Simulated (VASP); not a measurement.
# DyMgF (R3m) in VASP: further runs

DyMgF is run at these levels: PBE; tasks: single point.

Everything below comes from runs of VASP 6.6.1. Logs are shortened: lines on timing, memory, paths and dates and some standing lists are left out, and cuts for length are marked.

**1. The cell of the first run**

Symmetry: R3m, No. 160, trigonal system. Conventional cell: a = 3.473 Å, b = 3.473 Å, c = 18.439 Å, α = 90.00°, β = 90.00°, γ = 120.00°. Within 3.5 Å of Dy (site symmetry 3m) lie 3 F at 2.54 Å and 3 Mg at 3.23 Å and 6 Dy at 3.47 Å. Within 2.7 Å of Mg (site symmetry 3m) lie 1 F at 2.06 Å. F (site symmetry 3m) has 1 Mg at 2.06 Å and 3 Dy at 2.54 Å within 2.7 Å.

**2. Single point, PBE**

File INCAR:

```
SYSTEM = DyMgF
ALGO = Normal ; EDIFF = 1E-6
ENCUT = 600 ; GGA = PE
GGA_COMPAT = .False. ; ISIF = 2
ISMEAR = 0 ; LASPH = .True.
LCHARG = .True. ; LELF = .True.
LMAXMIX = 6 ; LREAL = .False.
LVHAR = .True. ; LWAVE = .False.
NBANDS = 27 ; NELM = 200
PREC = Accurate ; SIGMA = 0.2
```

File KPOINTS:

```
k-points
0
Gamma
  6 4 6
  0 0 0
```

File POSCAR:

```
DyMgF
1.0
    1.7363240058      3.0074013965      0.0000000000
   -5.2089720174      3.0074013965      0.0000000000
    0.0000000000     -2.0049342643      6.1464400406
Dy Mg F
2 2 2
Direct
    0.6136961635      0.2045653878      0.2273923269
    0.1136961635      0.7045653878      0.2273923269
    0.3196266144      0.4398755381      0.6392532288
    0.8196266144      0.9398755381      0.6392532288
    0.4868265172      0.4956088391      0.9736530343
    0.9868265172      0.9956088391      0.9736530343
```

Potentials or basis: VASP PAW PBE potentials, release 64 (Dy_3, Mg, F), 4f in core.

Command:

```sh
cat potpaw_PBE.64/Dy_3/POTCAR potpaw_PBE.64/Mg/POTCAR potpaw_PBE.64/F/POTCAR > POTCAR
mpirun -np 1 vasp_std > vasp.out
```

OUTCAR:

```text
SYSTEM = DyMgF
   EDIFF = 1E-6
   ENCUT = 600
   GGA = PE
   ISIF = 2
   ISMEAR = 0
   LASPH = .True.
   LREAL = .False.
   NELM = 200
   PREC = Accurate

 ion  position               nearest neighbor table
   1  0.614  0.205  0.227-   6 2.54   6 2.54   5 2.54   3 3.23   3 3.23   4 3.23   2 3.47   2 3.47
                             2 3.47   2 3.47
   2  0.114  0.705  0.227-   5 2.54   5 2.54   6 2.54   4 3.23   4 3.23   3 3.23   1 3.47   1 3.47
                             1 3.47   1 3.47
   3  0.320  0.440  0.639-   5 2.06   1 3.23   1 3.23   2 3.23   4 3.47   4 3.47   4 3.47   4 3.47

   4  0.820  0.940  0.639-   6 2.06   2 3.23   2 3.23   1 3.23   3 3.47   3 3.47   3 3.47   3 3.47

   5  0.487  0.496  0.974-   3 2.06   2 2.54   2 2.54   1 2.54
   6  0.987  0.996  0.974-   4 2.06   1 2.54   1 2.54   2 2.54

  LATTYP: Found a base centered monoclinic cell.
 ALAT       =    12.4553065837
 B/A-ratio  =     0.2788087140
 C/A-ratio  =     0.4829108583
 COS(beta)  =    -0.1609702861

  Lattice vectors:

 A1 = (   0.0000000000,  -2.0049342643,   6.1464400406)
 A2 = (   1.7363240058,   1.0024671322,   6.1464400406)
 A3 = (  -5.2089720174,   3.0074013965,   0.0000000000)

Analysis of symmetry for initial positions (statically):
=====================================================================
 Subroutine PRICEL returns following result:

  LATTYP: Found a trigonal (rhomboedric) cell.
 ALAT       =     6.4651749069
 COS(alpha) =     0.8557449659

  Lattice vectors:

 A1 = (  -1.7363240058,   1.0024671322,   6.1464400406)
 A2 = (   0.0000000000,  -2.0049342643,   6.1464400406)
 A3 = (   1.7363240058,   1.0024671322,   6.1464400406)

   2 primitive cells build up your supercell.

 Routine SETGRP: Setting up the symmetry group for a
 base centered monoclinic supercell.

 Subroutine GETGRP returns: Found  2 space group operations
 (whereof  2 operations were pure point group operations)
 out of a pool of  4 trial point group operations.

The static configuration has the point symmetry C_1h.

Analysis of symmetry for dynamics (positions and initial velocities):
=====================================================================
 Subroutine PRICEL returns following result:

  LATTYP: Found a trigonal (rhomboedric) cell.
 ALAT       =     6.4651749069
 COS(alpha) =     0.8557449659

  Lattice vectors:

 A1 = (  -1.7363240058,   1.0024671322,   6.1464400406)
 A2 = (   0.0000000000,  -2.0049342643,   6.1464400406)
 A3 = (   1.7363240058,   1.0024671322,   6.1464400406)

   2 primitive cells build up your supercell.

 Routine SETGRP: Setting up the symmetry group for a
 base centered monoclinic supercell.

 Subroutine GETGRP returns: Found  2 space group operations
 (whereof  2 operations were pure point group operations)
 out of a pool of  4 trial point group operations.

The dynamic configuration has the point symmetry C_1h.

 Subroutine INISYM returns: Found  2 space group operations
 (whereof  2 operations are pure point group operations),
 and found     2 'primitive' translations

----------------------------------------------------------------------------------------

                                     Primitive cell

  volume of cell :      64.1912

  direct lattice vectors                    reciprocal lattice vectors
    -1.736324006  1.002467132  6.146440041    -0.287964688  0.166256490  0.054231934
     0.000000000 -2.004934264  6.146440041     0.000000000 -0.332512980  0.054231934
     1.736324006  1.002467132  6.146440041     0.287964688  0.166256490  0.054231934

  length of vectors
     6.465174907  6.465174907  6.465174907     0.336906492  0.336906492  0.336906492

  position of ions in fractional coordinates (direct lattice)
     0.409130776  0.409130776  0.409130776
     0.879751076  0.879751076  0.879751076
     0.991217678  0.991217678  0.991217678

  ion indices of the primitive-cell ions
   primitive index   ion index
                 1           1
                 2           4
                 3           5

----------------------------------------------------------------------------------------

 KPOINTS: k-points

Automatic generation of k-mesh.
 Grid dimensions read from file:
 generate k-points for:    6    4    6

 Generating k-lattice:

  Cartesian coordinates                     Fractional coordinates (reciprocal lattice)
     0.023997057  0.041564122  0.013557984     0.166666667  0.000000000  0.000000000
    -0.035995586  0.020782061  0.006778992     0.000000000  0.250000000  0.000000000
     0.000000000  0.000000000  0.027115967     0.000000000  0.000000000  0.166666667

  Length of vectors
     0.049872377  0.042113312  0.027115967

  Shift w.r.t. Gamma in fractional coordinates (k-lattice)
     0.000000000  0.000000000  0.000000000

 Subroutine IBZKPT returns following result:
 ===========================================

 Found     47 irreducible k-points:

 Following reciprocal coordinates:
            Coordinates               Weight
  0.000000  0.000000  0.000000      1.000000
  0.166667 -0.000000  0.000000      4.000000
  0.333333  0.000000  0.000000      4.000000
  0.500000 -0.000000  0.000000      2.000000
  0.000000  0.250000  0.000000      2.000000
  0.166667  0.250000  0.000000      4.000000
[... 16 lines left out ...]
  0.500000  0.250000  0.166667      4.000000
 -0.333333  0.250000  0.166667      4.000000
 [... further k-points ...]
   k-points           NKPTS =     47   k-points in BZ     NKDIM =     47   number of bands    NBANDS=     27
   number of dos      NEDOS =    301   number of ions     NIONS =      6
   total plane-waves  NPLWV =  72576
   dimension x,y,z NGX =    28 NGY =   48 NGZ =   54
   dimension x,y,z NGXF=    56 NGYF=   96 NGZF=  108
   ions per type =               2   2   2
   NGX,Y,Z   is equivalent  to a cutoff of  13.40, 13.27, 13.89 a.u.
   NGXF,Y,Z  is equivalent  to a cutoff of  26.81, 26.53, 27.77 a.u.
 SYSTEM =  DyMgF
   PREC   = accura    normal or accurate (medium, high low for compatibility)
   ISTART =      0    job   : 0-new  1-cont  2-samecut
   ICHARG =      2    charge: 1-file 2-atom 10-const
   ISPIN  =      1    spin polarized calculation?
   LNONCOLLINEAR =      F non collinear calculations
   LSORBIT =      F    spin-orbit coupling
   LASPH  =      T    aspherical Exc in radial PAW
   ENCUT  =  600.0 eV  44.10 Ry    6.64 a.u.   6.94 12.01 12.91*2*pi/ulx,y,z
   NELM   =    200;   NELMIN=  2; NELMDL= -5     # of ELM steps
   EDIFF  = 0.1E-05   stopping-criterion for ELM
   LREAL  =      F    real-space projection
   EDIFFG = 0.1E-04   stopping-criterion for IOM
   NSW    =      0    number of steps for IOM
   IBRION =     -1    ionic relax: 0-MD 1-quasi-New 2-CG
   NFREE  =      0    steps in history (QN), initial steepest desc. (CG)
   ISIF   =      2    stress and relaxation
   ISYM   =      2    0-nonsym 1-usesym 2-fastsym
   POTIM  = 0.5000    time-step for ionic-motion
   TEBEG  =    0.0;   TEEND  =   0.0 temperature during run
   PSTRESS=    0.0 pullay stress
   NELECT =      36.0000    total number of electrons
   NUPDOWN=      -1.0000    fix difference up-down
   EMIN   =  10.00;   EMAX   =-10.00  energy-range for DOS
   EFERMI =   0.00;   METHOD = LEGACY
   ISMEAR =     0;   SIGMA  =   0.20  broadening in eV -4-tet -1-fermi 0-gaus
   EFERMI_NEDOS =   21; number of points for ismear=-14 and -15
   IALGO  =     38    algorithm
   IMIX   =      4    mixing-type and parameters
     AMIX     =   0.40;   BMIX     =  1.00
     AMIX_MAG =   1.60;   BMIX_MAG =  1.00
  volume/ion in A,a.u.               =      21.40       144.39
  Fermi-wavevector in a.u.,A,eV,Ry     =   1.071537  2.024911 15.622086  1.148191
  Thomas-Fermi vector in A             =   2.207280
   LORBIT       =      0    0 simple, 1 ext, 2 COOP (PROOUT), +10 PAW based schemes
   GGA     = PE    functional components
   LHFCALC =     F    Hartree Fock is set to
   AEXX    =    0.0000 exact exchange contribution
   IVDW    =     0    specifies the selected vdW correction
   LEPSILON=     F    determine dielectric tensor
   LRPA    =     F    only Hartree local field effects (RPA)
 non-spin polarized calculation
 Gauss-broadening in eV      SIGMA  =   0.20
  energy-cutoff  :      600.00
  volume of cell :      128.38
 maximum number of plane-waves:      4305
   NGX = 13   NGY = 25   NGZ = 25

 number of electron      36.0000003 magnetization

 Free energy of the ion-electron system (eV)
  ---------------------------------------------------
  ext. energy  EPLUGINS =         0.00000000
  ---------------------------------------------------
  free energy    TOTEN  =       -25.00276661 eV

  energy without entropy =      -24.94186187  energy(sigma->0) =      -24.97231424

 E-fermi :   3.1678     XC(G=0):  -9.1967

 val. band max:        3.1665612029   @ k =   0.0000   0.0000   0.5000
 cond. band min:       3.1763101642   @ k =   0.5000  -0.0000   0.1667
 fundamental gap:      0.0097489613
 Fermi energy:         3.1677947364

 k-point     1 :       0.0000    0.0000    0.0000
  band No.  band energies     occupation
      1     -22.7409      2.00000
      2     -22.6682      2.00000
      3     -20.6530      2.00000
      4     -20.4840      2.00000
      5     -20.4270      2.00000
      6     -20.3004      2.00000
[... 19 lines left out ...]
     26       7.2038      0.00000
     27       7.3256      0.00000

 k-point     2 :       0.1667   -0.0000    0.0000
  band No.  band energies     occupation
      1     -22.7219      2.00000
      2     -22.6561      2.00000
      3     -20.6283      2.00000
      4     -20.5373      2.00000
      5     -20.4877      2.00000
      6     -20.3258      2.00000
[... 19 lines left out ...]
     26       6.7997      0.00000
     27       7.2172      0.00000

 k-point     3 :       0.3333    0.0000    0.0000
  band No.  band energies     occupation
      1     -22.6849      2.00000
      2     -22.6440      2.00000
      3     -20.5978      2.00000
      4     -20.5943      2.00000
      5     -20.5914      2.00000
      6     -20.3609      2.00000
[... 19 lines left out ...]
     26       6.7528      0.00000
     27       7.6189      0.00000

 k-point     4 :       0.5000   -0.0000    0.0000
  band No.  band energies     occupation
      1     -22.6562      2.00000
      2     -22.6562      2.00000
      3     -20.6198      2.00000
      4     -20.6198      2.00000
      5     -20.5224      2.00000
      6     -20.5224      2.00000
[... 19 lines left out ...]
     26       6.4056      0.00000
     27       7.8858      0.00000

 k-point     5 :       0.0000    0.2500    0.0000
  band No.  band energies     occupation
      1     -22.7262      2.00000
      2     -22.6738      2.00000
      3     -20.6453      2.00000
      4     -20.4743      2.00000
      5     -20.4185      2.00000
      6     -20.2788      2.00000
[... 19 lines left out ...]
     26       6.9214      0.00000
     27       7.2721      0.00000

 k-point     6 :       0.1667    0.2500    0.0000
  band No.  band energies     occupation
      1     -22.7104      2.00000
      2     -22.6634      2.00000
      3     -20.6296      2.00000
      4     -20.5258      2.00000
      5     -20.4804      2.00000
      6     -20.2955      2.00000
[... 444 lines left out ...]
      1     -22.7112      2.00000
      2     -22.6632      2.00000
      3     -20.6297      2.00000
      4     -20.5247      2.00000
      5     -20.4808      2.00000
      6     -20.2955      2.00000
[... 19 lines left out ...]
     26       6.4622      0.00000
     27       7.2265      0.00000

 k-point    22 :       0.3333    0.2500    0.1667
  band No.  band energies     occupation
      1     -22.6816      2.00000
      2     -22.6536      2.00000
      3     -20.6194      2.00000
      4     -20.6188      2.00000
      5     -20.5439      2.00000
      6     -20.3648      2.00000
[... 19 lines left out ...]
     26       6.7381      0.00000
     27       7.7401      0.00000

 k-point    23 :       0.5000    0.2500    0.1667
  band No.  band energies     occupation
      1     -22.6622      2.00000
      2     -22.6614      2.00000
      3     -20.6388      2.00000
      4     -20.6382      2.00000
      5     -20.5013      2.00000
      6     -20.5004      2.00000
[... 19 lines left out ...]
     26       6.6838      0.00000
     27       7.6875      0.00000

 k-point    24 :      -0.3333    0.2500    0.1667
  band No.  band energies     occupation
      1     -22.6814      2.00000
      2     -22.6532      2.00000
      3     -20.6194      2.00000
      4     -20.6188      2.00000
      5     -20.5444      2.00000
      6     -20.3648      2.00000
[... 19 lines left out ...]
     26       6.7171      0.00000
     27       7.7528      0.00000

 [... further k-points ...]

------------------------ aborting loop because EDIFF is reached ----------------------------------------

  FORCE on cell =-STRESS in cart. coord.  units (eV):
  Direction    XX          YY          ZZ          XY          YZ          ZX
  --------------------------------------------------------------------------------------
  -------------------------------------------------------------------------------------
  Total       -0.0648718      0.1306819      0.0464065      0.1693545     -0.0236571      0.0409752
  in kB       -0.8095819      1.6308738      0.5791404      2.1134966     -0.2952335      0.5113587
  external PRESSURE =       0.4668108 kB  Pullay stress =       0.0000000 kB

 VOLUME and BASIS-vectors are now :
 -----------------------------------------------------------------------------
  energy-cutoff  :      600.00
  volume of cell :      128.38
      direct lattice vectors                 reciprocal lattice vectors
     1.736324006  3.007401397  0.000000000     0.143982344  0.249384735  0.081347902
    -5.208972017  3.007401397  0.000000000    -0.143982344  0.083128245  0.027115967
     0.000000000 -2.004934264  6.146440041     0.000000000  0.000000000  0.162695803

 POSITION                                       TOTAL-FORCE (eV/Angst)
 -----------------------------------------------------------------------------------
      0.00000      2.00493      1.39765         0.006813     -0.003933     -0.065474
     -3.47265      2.00493      1.39765         0.006813     -0.003933     -0.065474
     -1.73632      1.00247      3.92913         0.002916     -0.001684      0.058826
     -3.47265      4.00987      3.92913         0.002916     -0.001684      0.058826
     -1.73632      1.00247      5.98450        -0.009729      0.005617      0.006648
     -3.47265      4.00987      5.98450        -0.009729      0.005617      0.006648
 -----------------------------------------------------------------------------------
    total drift:                                0.000496     -0.000114     -0.000999

  FREE ENERGIE OF THE ION-ELECTRON SYSTEM (eV)
  ---------------------------------------------------
  free  energy   TOTEN  =       -25.0027666069 eV

  energy  without entropy=      -24.9418618732  energy(sigma->0) =      -24.97231424
```

Run time: 94 s. Hardware: 1 thread of Intel Xeon 6975P-C (Granite Rapids), shared host; peak memory 0.38 GiB.

What came out:

* Free energy: -25.0028 eV
* Pressure: 0.0 GPa
* Largest force: 0.066 eV/Å
* Band gap on the k mesh: zero (bands 18 and 19 overlap by 0.16 eV)

Forces on the atoms (eV/Å):
```
Dy   0.007 -0.004 -0.065
Dy   0.007 -0.004 -0.065
Mg   0.003 -0.002  0.059
Mg   0.003 -0.002  0.059
F   -0.010  0.006  0.007
F   -0.010  0.006  0.007
```

Levels at points of the mesh, in eV from the Fermi level:
```tsv
k point	band 14	band 15	band 16	band 17	band 18	band 19	band 20	band 21	band 22	band 23
(0.00, 0.00, 0.00)	-6.90	-4.88	-1.19	-1.04	-1.04	-0.15	1.68	2.20	2.21	2.21
(0.50, 0.00, 0.00)	-7.17	-1.83	-1.83	-0.01	-0.01	0.68	0.68	1.77	1.77	2.46
(0.00, 0.50, 0.00)	-6.95	-3.59	-3.59	-0.42	-0.42	0.78	0.78	2.05	2.05	3.33
(0.50, 0.50, 0.00)	-7.01	-1.37	-1.30	-1.19	-1.04	-0.16	0.00	2.20	2.57	3.46
(0.00, 0.00, 0.50)	-6.90	-4.05	-2.19	-1.37	-1.30	0.00	0.95	2.22	2.22	2.57
(0.00, 0.50, 0.50)	-6.95	-3.41	-3.41	-0.70	-0.70	0.97	0.97	1.57	1.57	2.91
```

Caveat: spin-orbit coupling is left out, which moves the levels of the heavy elements; the 4f electrons are frozen in the core, so they carry no moment and show no levels; the run has no spin polarisation. Spin polarisation is off, so any magnetic state and its effect on volume and gap are missing.

**3. Single point, PBE**

File INCAR:

```
SYSTEM = DyMgF
PREC     = Accurate       ! precision mode
ENCUT    = 600            ! plane-wave cutoff, eV
EDIFF    = 1E-6           ! SCF threshold, eV
ISMEAR   = 0              ! smearing method
SIGMA    = 0.1            ! smearing width, eV
LREAL    = .FALSE.        ! projectors in reciprocal space
LASPH    = .TRUE.         ! aspherical terms in the spheres
NELM     = 200            ! most SCF steps
ALGO     = Normal         ! electronic algorithm
ISIF     = 2              ! what is computed and relaxed
LWAVE    = .FALSE.        ! write WAVECAR
LCHARG   = .FALSE.        ! write CHGCAR
GGA      = PE             ! functional
NBANDS   = 16             ! bands
GGA_COMPAT= .FALSE.      
LMAXMIX  = 6              ! l up to which the mixer works
```

File KPOINTS:

```
regular mesh
0
G
  12 12 12
  0 0 0
```

File POSCAR:

```
DyMgF
1.0
    1.7363240058      1.0024671322      6.1464400406
   -1.7363240058      1.0024671322      6.1464400406
    0.0000000000     -2.0049342643      6.1464400406
Dy Mg F
1 1 1
Direct
    0.4091307756      0.4091307756      0.4091307756
    0.8797510763      0.8797510763      0.8797510763
    0.9912176781      0.9912176781      0.9912176781
```

Potentials or basis: VASP PAW PBE potentials, release 64 (Dy_3, Mg, F), 4f in core.

Command:

```sh
cat potpaw_PBE.64/Dy_3/POTCAR potpaw_PBE.64/Mg/POTCAR potpaw_PBE.64/F/POTCAR > POTCAR
mpirun -np 1 vasp_std > vasp.out
```

Run time: 6 min. Hardware: 1 thread of Intel Xeon 6975P-C (Granite Rapids), shared host; peak memory 0.62 GiB.

The run converged. Its results:

* Free energy: -12.4915 eV
* Pressure: 0.0 GPa
* Largest force: 0.054 eV/Å
* Band gap on the k mesh: zero (bands 9 and 10 overlap by 0.17 eV)

Forces in eV/Å, atoms in the order of the input:
```
Dy   0.000  0.000 -0.054
Mg   0.000  0.000  0.048
F    0.000  0.000  0.005
```

Levels at points of the mesh, in eV from the Fermi level:
```tsv
k point	band 5	band 6	band 7	band 8	band 9	band 10	band 11	band 12	band 13	band 14
(0.00, 0.00, 0.00)	-8.03	-6.92	-6.92	-4.89	-1.06	1.66	2.19	2.19	3.51	4.14
(0.50, 0.00, 0.00)	-7.77	-7.66	-7.04	-1.21	-1.05	-0.17	2.18	3.48	4.02	4.65
(0.50, 0.50, 0.00)	-7.74	-7.63	-7.03	-1.38	-1.32	-0.02	2.55	3.45	3.84	4.49
(0.50, 0.50, 0.50)	-8.16	-6.92	-6.92	-4.07	-2.21	0.93	2.21	2.21	4.21	4.21
```

Caveat: spin-orbit coupling is left out, which moves the levels of the heavy elements; the 4f electrons are frozen in the core, so they carry no moment and show no levels; the run has no spin polarisation. With open d or f shells a metallic result of PBE can be an artefact of self-interaction; +U or a hybrid may open a gap.
